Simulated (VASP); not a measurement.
Crystal: In3As.

```xyz
4
Lattice="5.1000 0.0000 0.0000 0.0000 5.1000 0.0000 0.0000 0.0000 5.1000" Properties=species:S:1:pos:R:3 pbc="T T T"
As    0.0000    0.0000    0.0000
In    2.5500    0.0000    0.0000
In    0.0000    0.0000    2.5500
In    0.0000    2.5500    0.0000
```

```yaml
Program: VASP 6.6.1
Task: relaxation of cell and atoms
Functional: PBE
Potentials_or_basis: VASP PAW PBE potentials, release 64 (As, In_d)
Cutoff: 500 eV
k_mesh: 4 × 4 × 4
Occupations: methfessel-paxton, width 0.02 eV
Spin: no spin polarisation
```

At the start: pressure 12.8 GPa; volume 33.16 Å³/atom.

Question: Where does the relaxation end?

Answer: Over 3 steps the energy falls by 423.7 meV/atom and the volume is 46.85 Å³/atom (+41.3 %); space group Pm-3m (No. 221, to 0.1 Å) before and after.

Step by step:
| step | energy change (eV) | largest force (eV/Å) | pressure (GPa) | volume (Å³) |
| --- | --- | --- | --- | --- |
| 1 | 0.0000 | 0.0000 | 12.78 | 132.65 |
| 2 | -1.6931 | 0.0000 | -0.25 | 190.20 |
| 3 | -1.6949 | 0.0000 | 0.05 | 187.41 |

Final structure:
```xyz
4
Lattice="5.7227 0.0000 0.0000 0.0000 5.7227 0.0000 0.0000 0.0000 5.7227" Properties=species:S:1:pos:R:3 pbc="T T T"
As    0.0000    0.0000    0.0000
In    2.8613    0.0000    0.0000
In    0.0000    0.0000    2.8613
In    0.0000    2.8613    0.0000
```

Caveat: the volume moved by over 15 % at a fixed basis, so the end points are rough.

The PBE cell relaxation behind this (4 atoms in its input) took 1.9 min of wall time on one MPI rank of Intel Xeon 8481C. Launch command: `mpirun -np 1 vasp_std > vasp.out`. The host was shared, so the time is rough.
